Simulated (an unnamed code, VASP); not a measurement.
Two plane-wave programs on CaS

The input INCAR:

```
PREC = Accurate
ENCUT = 500
EDIFF = 1E-7
ISMEAR = 0
SIGMA = 0.02
LREAL = False
LASPH = True
NELM = 120
ALGO = Normal
ISIF = 3
LWAVE = False
LCHARG = False
GGA = CA
IBRION = 2
NSW = 100
EDIFFG = -0.002
GGA_COMPAT = False
NELMIN = 4
```

File KPOINTS:

```
regular mesh
0
Gamma
  8 8 8
```

Contents of POSCAR:

```
CaS
1.0
    0.0000000000      2.8523742900      2.8523742900
    2.8523742900      0.0000000000      2.8523742900
    2.8523742900      2.8523742900      0.0000000000
Ca S
1 1
Direct
    0.0000000000      0.0000000000      0.0000000000
    0.5000000000      0.5000000000      0.5000000000
```

Input for the unnamed code:

```yaml
crystal:
  lattice:
    - [0.0, 2.85237429, 2.85237429]
    - [2.85237429, 0.0, 2.85237429]
    - [2.85237429, 2.85237429, 0.0]
  atoms:
    - { symbol: Ca, position: [0.0, 0.0, 0.0] }
    - { symbol: S, position: [0.5, 0.5, 0.5] }
basis:
  ecutwfc: 420
kpoints:
  mp_grid: { grid: [8, 8, 8] }
hamiltonian:
  xc: lda
scf:
  occupations: { method: gaussian, width: 0.02 }
output:
  forces: true
  stress: true
  eigenvalues: true
relax:
  adjacent_minimum: "off"
  f_tol: 0.002
  max_steps: 80
  cell: { stress_tol: 0.02 }
```

Alike in both runs: task relaxation of cell and atoms; functional LDA; k mesh 8 × 8 × 8; occupations gaussian, width 0.02 eV; no spin polarisation.

```csv
,VASP,unnamed code
version,VASP 6.6.1,unnamed code
potentials or method,"VASP PAW LDA potentials, release 64 (Ca_sv, S)","scalar-relativistic, plane waves, PAW"
plane-wave cutoff (eV),500,420
valence electrons in the cell,16,16
```

|  | VASP | unnamed code | unnamed code less VASP |
| --- | --- | --- | --- |
| gap on the k mesh at the Fermi level, each at its own relaxed structure (eV) | 1.97 | 1.97 | +0.001 |
| relaxed volume (Å³/atom) | 21.61 | 21.53 | -0.082 |
| relaxed length of the cell vector where the two differ most in proportion (Å) | 3.939 | 3.934 | -0.0050 |

LDA's correlation is that of Perdew and Zunger in VASP and of Perdew and Wang (1992) in the unnamed code.

Cost of the runs:

|  | unnamed code | VASP |
| --- | --- | --- |
| wall time | 1.2 s | not given |
| run on | 4 threads | 1 core |
| processor | Intel Xeon 6975P-C (Granite Rapids) | Intel Xeon Platinum 8259CL (Skylake/Cascade Lake) |
| launch command | `dft run input.yaml --threads 4 --pin off --max-ram 8192MiB --backend cpu --events-out ev --progress --plain --runs-dir out` | `mpirun -np 1 vasp_std > vasp.out` |

Each time is that of a single run on a shared host, so it is rough. The unnamed code's time covers its whole relaxation, of 6 steps. The unnamed code was a development build.
